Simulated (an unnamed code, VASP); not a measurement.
# One calculation of Cd4W, two programs

The input INCAR:

```
SYSTEM = Cd4W
ALGO = Normal ; EDIFF = 1E-7
ENCUT = 520 ; GGA = PE
ISIF = 2 ; ISMEAR = 0
LASPH = .TRUE. ; LCHARG = .FALSE.
LREAL = .FALSE. ; LWAVE = .FALSE.
NBANDS = 39 ; NELM = 100
PREC = Accurate ; SIGMA = 0.1
```

Contents of KPOINTS:

```
k-points
0
G
  4 4 4
  0 0 0
```

Contents of POSCAR:

```
Cd4W
1.0
   -2.9995736300      2.9995736300      2.9995736300
    2.9995736300     -2.9995736300      2.9995736300
    2.9995736300      2.9995736300     -2.9995736300
Cd W
4 1
Direct
    0.5000000000      0.5000000000      0.5000000000
    0.5000000000      0.0000000000      0.0000000000
    0.0000000000      0.0000000000      0.5000000000
    0.0000000000      0.5000000000      0.0000000000
    0.0000000000      0.0000000000      0.0000000000
```

Input for the unnamed code:

```yaml
crystal:
  lattice:
    - [-2.99957363, 2.99957363, 2.99957363]
    - [2.99957363, -2.99957363, 2.99957363]
    - [2.99957363, 2.99957363, -2.99957363]
  atoms:
    - { symbol: Cd, position: [0.5, 0.5, 0.5] }
    - { symbol: Cd, position: [0.5, 0.0, 0.0] }
    - { symbol: Cd, position: [0.0, 0.0, 0.5] }
    - { symbol: Cd, position: [0.0, 0.5, 0.0] }
    - { symbol: W, position: [0.0, 0.0, 0.0] }
basis:
  ecutwfc: 420
kpoints:
  mp_grid: { grid: [4, 4, 4] }
hamiltonian:
  xc: pbe
scf:
  occupations: { method: gaussian, width: 0.1 }
  lower_state_search: "off"
output:
  forces: true
  stress: true
  eigenvalues: true
```

Change from the starting cell: species swapped into the Hg4Pt type (Im-3m, No. 229).

Alike in both runs: task single point; functional PBE; k mesh 4 × 4 × 4; occupations gaussian, width 0.1 eV; no spin polarisation.

```csv
,VASP,unnamed code
version,VASP 6.6.1,unnamed code
potentials or method,"VASP PAW PBE potentials, release 64 (Cd, W_sv)","scalar-relativistic, plane waves, PAW"
plane-wave cutoff (eV),520,420
valence electrons in the cell,62,94
```

```tsv
	VASP	unnamed code	unnamed code less VASP
gap on the k mesh at the Fermi level (eV)	none	none	-
pressure (GPa)	22.0	21.0	-0.99
```

A gap of «none» marks a metal or a gap that the smearing closes. VASP's potentials hold 62 valence electrons a cell and the unnamed code's 94, so a difference there can come from the potentials and not from the codes.

The k mesh is coarse, so the values compare programs but aren't converged. Neither program's run includes spin-orbit coupling.

Time and hardware:

- unnamed code: 2.4 s of wall time on 1 thread of an Arm Neoverse V2, started by `dft run input.yaml --threads 1 --pin off --max-ram 2048MiB --backend cpu --events-out ev --progress --plain --runs-dir out`.

Each time is that of a single run on a shared host, so it is rough. A run may also have computed things that aren't shown. The unnamed code was a development build.
